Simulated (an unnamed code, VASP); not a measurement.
One calculation of SnSeO, two programs

Contents of POSCAR:

```
SnSeO
1.0
    3.5168856236      0.0000000000      0.0000000000
   -1.7584428118      3.0457122923      0.0000000000
    0.0000000000      0.0000000000     29.2993396888
Sn O Se
1 1 1
Direct
    0.0000000000      0.0000000000      0.3157927728
    0.3333333333      0.6666666667      0.3461964995
    0.6666666667      0.3333333333      0.2595332019
```

File INCAR.step1:

```
PREC = Accurate
ENCUT = 520
ISMEAR = -1
SIGMA = 0.02
LREAL = F
LASPH = T
NELM = 60
LDIPOL = T
IDIPOL = 3
DIPOL = 0.5 0.5 0.307
NBANDS = 20
GGA = PE
ALGO = Normal
EDIFF = 1E-4
LWAVE = T
LCHARG = F
```

INCAR.step2

```
PREC = Accurate
ENCUT = 520
EDIFF = 1E-6
ISMEAR = -1
SIGMA = 0.02
LREAL = F
LASPH = T
NELM = 60
ALGO = Normal
ISIF = 2
LWAVE = F
LCHARG = F
LDIPOL = T
IDIPOL = 3
DIPOL = 0.5 0.5 0.307
METAGGA = R2SCAN
LMIXTAU = T
NBANDS = 20
ISTART = 1
```

The input KPOINTS:

```
Automatic mesh
0
Gamma
  12 12 1
```

Input for the unnamed code:

```yaml
crystal:
  lattice:
    - [3.5168856236, 0.0, 0.0]
    - [-1.7584428118, 3.0457122923, 0.0]
    - [0.0, 0.0, 29.2993396888]
  atoms:
    - { symbol: Sn, position: [0.0, 0.0, 0.3157927728] }
    - { symbol: O, position: [0.3333333333, 0.6666666667, 0.3461964995] }
    - { symbol: Se, position: [0.6666666667, 0.3333333333, 0.2595332019] }
  periodic: [true, true, false]
kpoints:
  mp_grid: { grid: [12, 12, 1] }
  band_path:
    path: [[0.0, 0.0, 0.0], [0.5, 0.0, 0.0], [0.3333333333, 0.3333333333, 0.0]]
    npoints: 1
hamiltonian:
  xc: r2scan
scf:
  occupations: { method: fermi_dirac, width: 0.02 }
  n_extra_bands: 4
output:
  forces: true
  stress: true
  eigenvalues: true
```

Alike in both runs: task single point; functional r2SCAN; k mesh 12 × 12 × 1; occupations fermi-dirac, width 0.02 eV; no spin polarisation.

```csv
,VASP,unnamed code
version,VASP 6.6.1,unnamed code
potentials or method,"VASP PAW PBE potentials, release 64 (Sn_d, O, Se)","plane waves, PAW"
plane-wave cutoff (eV),520,500
valence electrons in the cell,26,36
```

The unnamed code gave:

```
rms of the force components (eV/Å) : 0.000
```

Question: Estimate VASP's values.

Answer: rms of the force components (eV/Å): 0.029.

VASP's potentials were made for PBE, not for r2SCAN. Atom by atom the forces differ by 0.029 eV/Å (rms over components). The functional is the same, so the differences come from potentials, cutoffs and numerics. VASP's potentials hold 26 valence electrons a cell and the unnamed code's 36, so a difference there can come from the potentials and not from the codes.

Run times:

- unnamed code: 22 s of wall time on 2 threads of an Arm Neoverse V2, started by `dft run input.yaml --threads 2 --pin off --max-ram 2764MiB --backend cpu --events-out ev --progress --plain --runs-dir out`.

Each time is that of a single run on a host shared with other jobs, which can slow it. A run may also have computed things that aren't shown. The unnamed code was a development build. These times show the scale of the cost.
